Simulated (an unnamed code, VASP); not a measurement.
# MnNiP: VASP beside the unnamed code

INCAR

```
SYSTEM = MnNiP
PREC = Accurate ; ENCUT = 520
EDIFF = 1E-7 ; ISMEAR = 1
SIGMA = 0.07 ; LREAL = .FALSE.
LASPH = .TRUE. ; NELM = 200
ALGO = Normal ; ISIF = 2
LWAVE = .FALSE. ; LCHARG = .FALSE.
ISPIN = 2 ; MAGMOM = 0.7 2.5 0
LORBIT = 11 ; LMAXMIX = 4
GGA = PE ; IBRION = 2
NSW = 80 ; EDIFFG = -0.01
GGA_COMPAT = .FALSE. ; NELMIN = 4
NELMDL = -8
```

File KPOINTS:

```
regular mesh
0
G
  4 4 1
  0 0 0
```

File POSCAR:

```
MnNiP
1.0
    2.5289000000      0.0000000000      0.0000000000
    0.0000000000      2.5289000000      0.0000000000
    0.0000000000      0.0000000000     14.6000000000
Ni Mn P
1 1 1
Direct
    0.0000000000      0.0000000000      0.2000000000
    0.5000000000      0.5000000000      0.3224611164
    0.0000000000      0.0000000000      0.4279405685
```

Input for the unnamed code:

```yaml
crystal:
  lattice:
    - [2.5289, 0, 0]
    - [0, 2.5289, 0]
    - [0, 0, 14.6]
  atoms:
    - { symbol: Ni, position: [0, 0, 0.2], spin: 0.7 }
    - { symbol: Mn, position: [0.5, 0.5, 0.3224611164384], spin: 2.5 }
    - { symbol: P, position: [0, 0, 0.4279405684932] }
kpoints:
  mp_grid: { grid: [4, 4, 1], shift: [0, 0, 0] }
hamiltonian:
  xc: pbe
  pseudopotentials: { kind: nc, accuracy: standard }
magnetization:
  spin_polarized: true
scf:
  occupations: { method: methfessel_paxton, width: "0.07 eV" }
relax: {}
```

Alike in both runs: task relaxation of the atoms; functional PBE; k mesh 4 × 4 × 1; collinear spin.

|  | VASP | unnamed code |
| --- | --- | --- |
| version | VASP 6.6.1 | unnamed-code development build |
| potentials or method | VASP PAW PBE potentials, release 64 (Ni, Mn_pv, P), cutoff 520 eV | scalar-relativistic |
| occupations | methfessel-paxton of order 1, width 0.07 eV | methfessel-paxton of order 1 |

```tsv
	VASP	unnamed code	unnamed code less VASP
net moment per atom (μB)	0.76	0.78	+0.020
size of the moment on the site where the two differ most (μB)	1.79	1.83	+0.038
```

Site moments also hang on the region over which each program counts them. The unnamed code's warnings: end state compared.

The k mesh is coarse, so the values compare programs but aren't converged.
